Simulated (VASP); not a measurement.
A run of VASP 6.6.1:

Contents of INCAR:

```
  ALGO = Normal
  EDIFF = 1E-6
  ENCUT = 500
  GGA = CA
  GGA_COMPAT = F
  ISIF = 2
  ISMEAR = 0
  LASPH = T
  LCHARG = F
  LREAL = F
  LWAVE = F
  NBANDS = 36
  NELM = 120
  PREC = Accurate
  SIGMA = 0.1
```

File KPOINTS:

```
k-points
0
Gamma
  10 8 12
```

Contents of POSCAR:

```
Ge
1.0
    4.1202055247      0.0000000000      0.0000000000
    0.0000000000      5.8268505576      0.0000000000
    0.0000000000      0.0000000000      3.8625888086
Ge
4
Direct
    0.0000000000      0.0000000000      0.0000000000
    0.5000000000      0.2500000000      0.0000000000
    0.5000000000      0.5000000000      0.5000042000
    0.0000000000      0.7500000000      0.5000042000
```

Potentials or basis: VASP PAW LDA potentials, release 64 (Ge_d).

The run is started by

```bash
$ cat potpaw_LDA.64/Ge_d/POTCAR > POTCAR
$ mpirun -np 1 vasp_std > vasp.out
```

Hardware: 1 thread of Oxide Virtual Turin-like Processor, on a shared host.

Q: Estimate the wall time of this run.

A: Wall time 9.6 min on 1 thread of Oxide Virtual Turin-like Processor, on a shared host, peak memory 0.46 GiB. Counts: scf iterations 11, k points 210.
